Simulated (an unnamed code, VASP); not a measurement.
# Sb: VASP beside the unnamed code

```
Sb
1.0
     2.10801    1.21706    3.81641
    -2.10801    1.21706    3.81641
     0.00000   -2.43412    3.81641
Sb
2
Cartesian
  0.0000 0.0000 2.6372
  0.0000 0.0000 8.8120
```

Alike in both runs: task single point; functional RPBE; k mesh 14 × 14 × 14; occupations fermi-dirac, width 0.1 eV; no spin polarisation.

```csv
,VASP,unnamed code
version,VASP 6.6.1,unnamed code
potentials or method,"VASP PAW PBE potentials, release 64 (Sb)","plane waves (420 eV) with PAW, scalar-relativistic"
plane-wave cutoff (eV),520,420
valence electrons in the cell,10,30
```

```tsv
	VASP	unnamed code	unnamed code less VASP
pressure (GPa)	7.7	7.6	-0.10
traceless stress, the component that is largest in VASP (GPa)	-1.30	-1.23	+0.062
```

VASP's potentials were made for PBE, not for RPBE. With one functional, cell and mesh, what is left measures potentials, basis and numerics. VASP's potentials hold 10 valence electrons a cell and the unnamed code's 30, so a difference there can come from the potentials and not from the codes.

Spin-orbit coupling is off throughout.
